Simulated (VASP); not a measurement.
Runs of VASP 6.6.1 on Si. The structure is that of space group Pm-3m (No. 221), or close to it. The cells are those of the table. This isn't the form of Si at room conditions, which is diamond.

```tsv
task	cell	cutoff (eV)	gap on the mesh (eV)	pressure (GPa)
single point	a = 2.534 Å, 1 atom	520	none	0.0
relaxation of cell and atoms	relaxed to 30 GPa from a = 2.570 Å, 1 atom	600	none	30.0
single point	a = 2.373 Å, 1 atom	520	none	29.9
single point	a = 2.464 Å, 1 atom	520	none	(a)
relaxation of cell and atoms	relaxed to 10 GPa from a = 2.570 Å, 1 atom	600	none	10.1
```

Alike in all rows: level PBE; potentials or basis VASP PAW PBE potentials, release 64 (Si); no spin polarisation; k mesh 18 × 18 × 18; smearing methfessel-paxton 0.05 eV.

Estimate the missing entries.

(a) 9.9.

Caveats: the cell is relaxed towards a set pressure, so the run minimises the enthalpy, not the energy (at least some runs); the cell stands under pressure (at least some runs).

A gap of «none» marks levels without a gap at the run's occupations.

Wall-clock times: PBE single point (3 runs), 11 to 14 s each; PBE cell relaxation (2 runs), 40 to 46 s each. They ran on one MPI rank of AMD EPYC 7R13 (Zen 3). Launch command: `mpirun -np 1 vasp_std > vasp.out`. This isn't a like-for-like benchmark. The hosts were shared with other jobs.
